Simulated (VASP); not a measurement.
# MnAs (R-3m) in VASP: relaxation of cell and atoms with PBE

Aim: the relaxation of cell and atoms of MnAs with PBE.

Everything below comes from runs of VASP 6.6.1. Logs are shortened: lines on timing, memory, paths and dates and some standing lists are left out, and cuts for length are marked.

**1. The cell of the first run**

Symmetry: R-3m, No. 166, trigonal system. Conventional cell: a = 3.172 Å, b = 3.172 Å, c = 11.692 Å, α = 90.00°, β = 90.00°, γ = 120.00°. Within 3.5 Å of Mn (site symmetry -3m) lie 6 As at 2.67 Å and 6 Mn at 3.17 Å. Within 3.5 Å of As (site symmetry -3m) lie 6 Mn at 2.67 Å and 6 As at 3.17 Å.

The cell was generated, and may not be a known phase.

**2. Relaxation of cell and atoms, PBE, collinear spin, ferromagnetic start**

INCAR

```
SYSTEM = MnAs
PREC = Accurate
ENCUT = 600
EDIFF = 1E-6
ISMEAR = 0
SIGMA = 0.2
LREAL = .FALSE.
LASPH = .TRUE.
NELM = 150
ALGO = Normal
ISIF = 3
LWAVE = .FALSE.
LCHARG = .FALSE.
ISPIN = 2
MAGMOM = 4 0
LORBIT = 11
LMAXMIX = 4
GGA = PE
IBRION = 2
NSW = 36
EDIFFG = -0.08
```

KPOINTS

```
Automatic mesh
0
G
  7 7 7
  0 0 0
```

POSCAR

```
MnAs
1.0
    1.5858405000      0.9155854400      3.8974082800
   -1.5858405000      0.9155854400      3.8974082800
    0.0000000000     -1.8311708800      3.8974082800
Mn As
1 1
Direct
    0.5000000000      0.5000000000      0.5000000000
    0.0000000000      0.0000000000      0.0000000000
```

Potentials or basis: VASP PAW PBE potentials, release 64 (Mn_pv, As).

On the command line:

```
$ cat potpaw_PBE.64/Mn_pv/POTCAR potpaw_PBE.64/As/POTCAR > POTCAR
$ mpirun -np 1 vasp_std > vasp.out
```

OUTCAR:

```text
SYSTEM = MnAs
   PREC = Accurate
   ENCUT = 600
   EDIFF = 1E-6
   ISMEAR = 0
   LREAL = .FALSE.
   LASPH = .TRUE.
   NELM = 150
   ISIF = 3
   ISPIN = 2
   LORBIT = 11
   GGA = PE
   IBRION = 2
   NSW = 36
   EDIFFG = -0.08

 ion  position               nearest neighbor table
   1  0.500  0.500  0.500-   2 2.67   2 2.67   2 2.67   2 2.67   2 2.67   2 2.67
   2  0.000  0.000  0.000-   1 2.67   1 2.67   1 2.67   1 2.67   1 2.67   1 2.67

  LATTYP: Found a trigonal (rhomboedric) cell.
 ALAT       =     4.3061558368
 COS(alpha) =     0.7287501413

  Lattice vectors:

 A1 = (   1.5858405000,   0.9155854400,   3.8974082800)
 A2 = (  -1.5858405000,   0.9155854400,   3.8974082800)
 A3 = (   0.0000000000,  -1.8311708800,   3.8974082800)

Analysis of symmetry for initial positions (statically):
=====================================================================
 Subroutine PRICEL returns:
 Original cell was already a primitive cell.

 Routine SETGRP: Setting up the symmetry group for a
 trigonal (rhombohedral) supercell.

 Subroutine GETGRP returns: Found 12 space group operations
 (whereof 12 operations were pure point group operations)
 out of a pool of 12 trial point group operations.

The static configuration has the point symmetry D_3d.

Analysis of symmetry for dynamics (positions and initial velocities):
=====================================================================
 Subroutine PRICEL returns:
 Original cell was already a primitive cell.

 Routine SETGRP: Setting up the symmetry group for a
 trigonal (rhombohedral) supercell.

 Subroutine GETGRP returns: Found 12 space group operations
 (whereof 12 operations were pure point group operations)
 out of a pool of 12 trial point group operations.

The dynamic configuration has the point symmetry D_3d.

Analysis of structural, dynamic, and magnetic symmetry:
=====================================================================
 Subroutine PRICEL returns:
 Original cell was already a primitive cell.

 Routine SETGRP: Setting up the symmetry group for a
 trigonal (rhombohedral) supercell.

 Subroutine GETGRP returns: Found 12 space group operations
 (whereof 12 operations were pure point group operations)
 out of a pool of 12 trial point group operations.

The overall configuration has the point symmetry D_3d.

 Subroutine INISYM returns: Found 12 space group operations
 (whereof 12 operations are pure point group operations),
 and found     1 'primitive' translations

----------------------------------------------------------------------------------------

                                     Primitive cell

  volume of cell :      33.9536

  direct lattice vectors                    reciprocal lattice vectors
     1.585840500  0.915585440  3.897408280     0.315290220  0.182032893  0.085526922
    -1.585840500  0.915585440  3.897408280    -0.315290220  0.182032893  0.085526922
     0.000000000 -1.831170880  3.897408280     0.000000000 -0.364065787  0.085526922

  length of vectors
     4.306155837  4.306155837  4.306155837     0.373976940  0.373976940  0.373976939

  position of ions in fractional coordinates (direct lattice)
     0.500000000  0.500000000  0.500000000
     0.000000000  0.000000000  0.000000000

  ion indices of the primitive-cell ions
   primitive index   ion index
                 1           1
                 2           2

----------------------------------------------------------------------------------------

 KPOINTS: Automatic mesh

Automatic generation of k-mesh.
 Grid dimensions read from file:
 generate k-points for:    7    7    7

 Generating k-lattice:

  Cartesian coordinates                     Fractional coordinates (reciprocal lattice)
     0.045041460  0.026004699  0.012218132     0.142857143  0.000000000  0.000000000
    -0.045041460  0.026004699  0.012218132     0.000000000  0.142857143  0.000000000
     0.000000000 -0.052009398  0.012218132     0.000000000  0.000000000  0.142857143

  Length of vectors
     0.053425277  0.053425277  0.053425277

  Shift w.r.t. Gamma in fractional coordinates (k-lattice)
     0.000000000  0.000000000  0.000000000

 Subroutine IBZKPT returns following result:
 ===========================================

 Found     44 irreducible k-points:

 Following reciprocal coordinates:
            Coordinates               Weight
  0.000000  0.000000  0.000000      1.000000
  0.142857  0.000000 -0.000000      6.000000
  0.285714  0.000000  0.000000      6.000000
  0.428571 -0.000000  0.000000      6.000000
  0.142857  0.142857 -0.000000      6.000000
  0.285714  0.142857 -0.000000     12.000000
[... 16 lines left out ...]
  0.285714  0.285714  0.142857      6.000000
  0.428571  0.285714  0.142857     12.000000
 [... further k-points ...]
   k-points           NKPTS =     44   k-points in BZ     NKDIM =     44   number of bands    NBANDS=     15
   number of dos      NEDOS =    301   number of ions     NIONS =      2
   total plane-waves  NPLWV =  46656
   dimension x,y,z NGX =    36 NGY =   36 NGZ =   36
   dimension x,y,z NGXF=    72 NGYF=   72 NGZF=   72
   ions per type =               1   1
   NGX,Y,Z   is equivalent  to a cutoff of  13.90, 13.90, 13.90 a.u.
   NGXF,Y,Z  is equivalent  to a cutoff of  27.80, 27.80, 27.80 a.u.
 SYSTEM =  MnAs
   PREC   = accura    normal or accurate (medium, high low for compatibility)
   ISTART =      0    job   : 0-new  1-cont  2-samecut
   ICHARG =      2    charge: 1-file 2-atom 10-const
   ISPIN  =      2    spin polarized calculation?
   LNONCOLLINEAR =      F non collinear calculations
   LSORBIT =      F    spin-orbit coupling
   LASPH  =      T    aspherical Exc in radial PAW
   ENCUT  =  600.0 eV  44.10 Ry    6.64 a.u.   8.60  8.60  8.60*2*pi/ulx,y,z
   NELM   =    150;   NELMIN=  2; NELMDL= -5     # of ELM steps
   EDIFF  = 0.1E-05   stopping-criterion for ELM
   LREAL  =      F    real-space projection
   EDIFFG = -.8E-01   stopping-criterion for IOM
   NSW    =     36    number of steps for IOM
   IBRION =      2    ionic relax: 0-MD 1-quasi-New 2-CG
   NFREE  =      1    steps in history (QN), initial steepest desc. (CG)
   ISIF   =      3    stress and relaxation
   ISYM   =      2    0-nonsym 1-usesym 2-fastsym
   POTIM  = 0.5000    time-step for ionic-motion
   TEBEG  =    0.0;   TEEND  =   0.0 temperature during run
   PSTRESS=    0.0 pullay stress
   NELECT =      18.0000    total number of electrons
   NUPDOWN=      -1.0000    fix difference up-down
   EMIN   =  10.00;   EMAX   =-10.00  energy-range for DOS
   EFERMI =   0.00;   METHOD = LEGACY
   ISMEAR =     0;   SIGMA  =   0.20  broadening in eV -4-tet -1-fermi 0-gaus
   EFERMI_NEDOS =   21; number of points for ismear=-14 and -15
   IALGO  =     38    algorithm
   IMIX   =      4    mixing-type and parameters
     AMIX     =   0.40;   BMIX     =  1.00
     AMIX_MAG =   1.60;   BMIX_MAG =  1.00
  volume/ion in A,a.u.               =      16.98       114.57
  Fermi-wavevector in a.u.,A,eV,Ry     =   1.324963  2.503817 23.885402  1.755528
  Thomas-Fermi vector in A             =   2.454459
   LORBIT       =     11    0 simple, 1 ext, 2 COOP (PROOUT), +10 PAW based schemes
   GGA     = PE    functional components
   LHFCALC =     F    Hartree Fock is set to
   AEXX    =    0.0000 exact exchange contribution
   IVDW    =     0    specifies the selected vdW correction
   LEPSILON=     F    determine dielectric tensor
   LRPA    =     F    only Hartree local field effects (RPA)
 conjugate gradient relaxation of ions
 spin polarized calculation
 Gauss-broadening in eV      SIGMA  =   0.20
  energy-cutoff  :      600.00
  volume of cell :       33.95
 maximum number of plane-waves:      1149
   NGX = 17   NGY = 17   NGZ = 17

--------------------------------------- Ionic step        1  -------------------------------------------

 number of electron      17.9999995 magnetization       3.5175329

 Free energy of the ion-electron system (eV)
  ---------------------------------------------------
  ext. energy  EPLUGINS =         0.00000000
  ---------------------------------------------------
  free energy    TOTEN  =       -13.42666124 eV

  energy without entropy =      -13.38298467  energy(sigma->0) =      -13.40482295

------------------------ aborting loop because EDIFF is reached ----------------------------------------

  FORCE on cell =-STRESS in cart. coord.  units (eV):
  Direction    XX          YY          ZZ          XY          YZ          ZX
  --------------------------------------------------------------------------------------
  -------------------------------------------------------------------------------------
  Total        0.0099370      0.0099370     -2.6525427      0.0000000     -0.0000000      0.0000000
  in kB        0.4689014      0.4689014   -125.1663055      0.0000000     -0.0000000      0.0000000
  external PRESSURE =     -41.4095009 kB  Pullay stress =       0.0000000 kB
[... 237 lines left out ...]
  energy  without entropy=      -13.8395753098  energy(sigma->0) =      -13.84748251

--------------------------------------- Ionic step        8  -------------------------------------------

 number of electron      18.0000002 magnetization       3.6566874

 Free energy of the ion-electron system (eV)
  ---------------------------------------------------
  ext. energy  EPLUGINS =         0.00000000
  ---------------------------------------------------
  free energy    TOTEN  =       -13.86734970 eV

  energy without entropy =      -13.85286473  energy(sigma->0) =      -13.86010722

 E-fermi :   6.8195     XC(G=0): -11.1488

 val. band max:        6.7902756612   @ k =   0.2857   0.2857   0.0000
 cond. band min:       6.8298856614   @ k =   0.0000   0.0000   0.0000
 fundamental gap:      0.0396100001
 Fermi energy:         6.8194547423

 spin component 1

 k-point     1 :       0.0000    0.0000    0.0000
  band No.  band energies     occupation
      1     -43.4080      1.00000
      2     -43.4080      1.00000
      3     -43.4077      1.00000
      4      -6.3443      1.00000
      5       3.7076      1.00000
      6       3.7076      1.00000
      7       3.7167      1.00000
      8       4.0022      1.00000
      9       4.0022      1.00000
     10       7.7350      0.00000
     11       7.7350      0.00000
     12       7.7735      0.00000
     13      11.8166      0.00000
     14      16.4260      0.00000
     15      16.4260      0.00000
[... 399 lines left out ...]
      1     -43.4145      1.00000
      2     -43.4112      1.00000
      3     -43.4094      1.00000
      4      -4.6916      1.00000
      5       1.7536      1.00000
      6       2.9118      1.00000
      7       3.1283      1.00000
      8       4.0115      1.00000
      9       4.3484      1.00000
     10       5.5195      1.00000
     11       6.1254      1.00000
     12       8.3181      0.00000
     13      12.0918      0.00000
     14      14.2111      0.00000
     15      14.4057      0.00000

 [... further k-points ...]

 spin component 2

 k-point     1 :       0.0000    0.0000    0.0000
  band No.  band energies     occupation
      1     -39.6073      1.00000
      2     -39.6073      1.00000
      3     -39.6062      1.00000
      4      -6.2767      1.00000
      5       6.8299      0.47060
      6       6.8299      0.47060
      7       6.9027      0.27805
      8       6.9027      0.27805
      9       6.9177      0.24357
     10       7.6832      0.00000
     11       7.6832      0.00000
     12       7.7206      0.00000
     13      12.4905      0.00000
     14      17.2433      0.00000
     15      17.2433      0.00000
[... 443 lines left out ...]
  FREE ENERGIE OF THE ION-ELECTRON SYSTEM (eV)
  ---------------------------------------------------
  free  energy   TOTEN  =       -13.8673497037 eV

  energy  without entropy=      -13.8528647270  energy(sigma->0) =      -13.86010722

 reached required accuracy - stopping structural energy minimisation

 total charge

# of ion       s       p       d       tot
------------------------------------------
    1        0.285   6.214   5.014  11.512
    2        1.232   1.537   0.044   2.812
--------------------------------------------------
tot          1.516   7.751   5.058  14.324

 magnetization (x)

# of ion       s       p       d       tot
------------------------------------------
    1        0.069   0.033   3.511   3.612
    2        0.016  -0.124   0.013  -0.095
--------------------------------------------------
tot          0.085  -0.091   3.524   3.518
```

Wall time 7.6 min (1 thread of Intel Xeon Platinum 8259CL at 2.50GHz (Skylake/Cascade Lake), shared host); peak memory 0.28 GiB.

What came out:

```yaml
Free_energy: -13.8673 eV
Relaxed_volume: 17.11 Å³/atom
Relaxed_cell: a = 3.640 Å, b = 3.640 Å, c = 3.640 Å, α = 60.14°, β = 60.14°, γ = 60.14°
Space_group_after_relaxing_to_0.1_Å: Fm-3m (No. 225)
Energy_gained_by_relaxing: 220.3 meV/atom
Ionic_steps: 8
Pressure_after_relaxing: 0.5 GPa
Net_moment: 3.66 μB per cell
Site_moments: Mn +3.61; As -0.10 μB
Valence_electrons_inside_the_program's_atomic_spheres: Mn 11.51; As 2.81
```

The path:
| step | energy change (eV) | largest force (eV/Å) | pressure (GPa) | volume (Å³) |
| --- | --- | --- | --- | --- |
| 1 | 0.0000 | 0.0000 | -4.14 | 33.95 |
| 2 | -0.1290 | 0.0000 | 0.65 | 31.80 |
| 3 | -0.1521 | 0.0000 | 4.81 | 30.67 |
| 4 | -0.2610 | 0.0000 | 4.74 | 31.72 |
| 5 | -0.4290 | 0.0000 | 1.56 | 33.78 |
| 6 | -0.1066 | 0.0000 | -3.95 | 35.63 |
| 7 | -0.4287 | 0.0000 | -0.33 | 34.57 |
| 8 | -0.4407 | 0.0000 | 0.47 | 34.22 |

Final structure:
```
Mn As
1.0
     1.82391    1.05304    2.96920
    -1.82391    1.05304    2.96920
     0.00000   -2.10607    2.96920
Mn As
1 1
Direct
  0.50000 0.50000 0.50000
  0.00000 0.00000 0.00000
```

Caveat: a cell axis changed by over 15 % at a fixed basis, so the end point is rough; a cell with one magnetic atom can't hold antiferromagnetic order, which such compounds often take.
